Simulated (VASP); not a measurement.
## SrVO3: single point with PBEsol

SrVO3:

```
O V Sr
1.0
     3.81229    0.00000    0.00000
     0.00000    3.81229    0.00000
     0.00000    0.00000    3.81229
O V Sr
3 1 1
Direct
  0.50000 0.50000 0.00000
  0.00000 0.50000 0.50000
  0.50000 0.00000 0.50000
  0.50000 0.50000 0.50000
  0.00000 0.00000 0.00000
```

```yaml
Program: VASP 6.6.1
Task: single point
Functional: PBEsol
Potentials_or_basis: VASP PAW PBE potentials, release 64 (O, V_sv, Sr_sv)
Cutoff: 600 eV
k_mesh: 5 × 5 × 5
Occupations: fermi-dirac, width 0.1 eV
Spin: no spin polarisation
```

```json
{
 "Pressure": "0.7 GPa",
 "Band gap on the k mesh": "zero (an odd number of electrons rules out a gap without spin polarisation)"
}
```

Levels at points of the mesh, in eV from the Fermi level:
| k point | band 16 | band 17 | band 18 | band 19 | band 20 | band 21 | band 22 | band 23 | band 24 | band 25 |
| --- | --- | --- | --- | --- | --- | --- | --- | --- | --- | --- |
| (0.00, 0.00, 0.00) | -3.32 | -3.32 | -2.42 | -2.42 | -2.42 | -0.99 | -0.99 | -0.99 | 1.39 | 1.39 |

It took 40 s on 1 thread of Intel Xeon 8259CL, with other jobs on the host, peak memory 0.18 GiB.

Caveat: the PAW data sets were made with another functional, which shifts forces and pressure a little; an odd number of electrons without spin polarisation forces a metal; a magnetic or distorted state may lie lower; the run has no spin polarisation; semilocal functionals often make such compounds metallic where correlation or magnetic order opens a gap, which also shifts bond lengths. With open d or f shells a metallic result of PBEsol can be an artefact of self-interaction; +U or a hybrid may open a gap.
